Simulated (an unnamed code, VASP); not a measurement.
# Si: VASP beside the unnamed code

```xyz
4
Lattice="-3.4788 3.4788 1.9283 3.4788 -3.4788 1.9283 3.4788 3.4788 -1.9283" Properties=species:S:1:pos:R:3 pbc="T T T"
Si    1.2427    1.2427    0.0000
Si    2.2361    2.2361    1.9283
Si    2.2361   -2.2361    1.9283
Si   -2.2361    2.2361    1.9283
```

Alike in both runs: task single point; functional PBE; k mesh 12 × 12 × 12; occupations gaussian, width 0.05 eV; no spin polarisation.

|  | VASP | unnamed code |
| --- | --- | --- |
| version | VASP 6.6.1 | unnamed code |
| potentials or method | VASP PAW PBE potentials, release 64 (Si) | scalar-relativistic, plane waves, PAW |
| plane-wave cutoff (eV) | 520 | 420 |
| valence electrons in the cell | 16 | 16 |

```csv
,VASP,unnamed code,unnamed code less VASP
gap on the k mesh at the Fermi level (eV),0.21,0.21,-0.001
least direct gap on the mesh (eV),0.96,0.96,-0.002
pressure (GPa),-5.2,-5.1,+0.04
"traceless stress, the component that is largest in VASP (GPa)",3.68,3.69,+0.002
rms of the force components (eV/Å),0.216,0.217,+0.0010
```

Atom by atom the forces differ by 0.001 eV/Å (rms over components). With one functional, cell and mesh, what is left measures potentials, basis and numerics.

Cost of the runs:

- unnamed code: 13 s of wall time on 1 thread of an AMD EPYC 7R43 (Zen 3), started by `dft run input.yaml --threads 1 --pin off --max-ram 2048MiB --backend cpu --events-out ev --progress --plain --runs-dir out`.

Each run was timed once on a host shared with other jobs, which can slow it. A run may also have computed things that aren't shown. The unnamed code was a development build. These times show the scale of the cost.
